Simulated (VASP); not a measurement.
Crystal: Ir2Ru.

```
Ru Ir
1.0
     2.73762    0.00000    0.00000
    -1.36881    2.37084    0.00000
     0.00000    0.00000    6.61816
Ru Ir
1 2
Direct
  0.00000 0.00000 0.00000
  0.33333 0.66667 0.67204
  0.66667 0.33333 0.32796
```

* Program: VASP 6.6.1
* Task: relaxation of cell and atoms
* Functional: PBE
* Potentials or basis: VASP PAW PBE potentials, release 64 (Ru_pv, Ir)
* Cutoff: 500 eV
* k mesh: 18 × 18 × 8
* Occupations: gaussian, width 0.1 eV
* Spin: no spin polarisation

At the start: pressure -1.0 GPa; volume 14.32 Å³/atom.

Task: Where does the relaxation end?

Result: Over 7 steps the energy falls by 3.7 meV/atom and the volume is 14.27 Å³/atom (-0.3 %); space group P-3m1 (No. 164, to 0.1 Å) before and after.

The path:
| step | energy change (eV) | largest force (eV/Å) | pressure (GPa) | volume (Å³) |
| --- | --- | --- | --- | --- |
| 1 | 0.0000 | 0.0135 | -1.01 | 42.95 |
| 2 | 0.0128 | 0.0585 | 3.79 | 42.38 |
| 3 | -0.0107 | 0.0182 | 0.72 | 42.73 |
| 4 | -0.0093 | 0.0208 | -1.87 | 43.06 |
| 5 | -0.0110 | 0.0195 | -0.01 | 42.82 |
| 6 | -0.0110 | 0.0194 | -0.03 | 42.82 |
| 7 | -0.0110 | 0.0045 | 0.01 | 42.82 |

Final structure:
```yaml
crystal:
  lattice:
    - [2.72123, 0.00000, 0.00000]
    - [-1.36062, 2.35666, 0.00000]
    - [0.00000, 0.00000, 6.67664]
  atoms:
    - { symbol: Ru, position: [0.00000, 0.00000, 0.00000] }
    - { symbol: Ir, position: [0.33333, 0.66667, 0.67214] }
    - { symbol: Ir, position: [0.66667, 0.33333, 0.32786] }
```

Cost: the PBE cell relaxation behind this (3 atoms in its input) needed 11 min (wall time) on one MPI rank of virtual AMD Turin. Command: `mpirun -np 1 vasp_std > vasp.out`. The host was shared, so the time is rough.
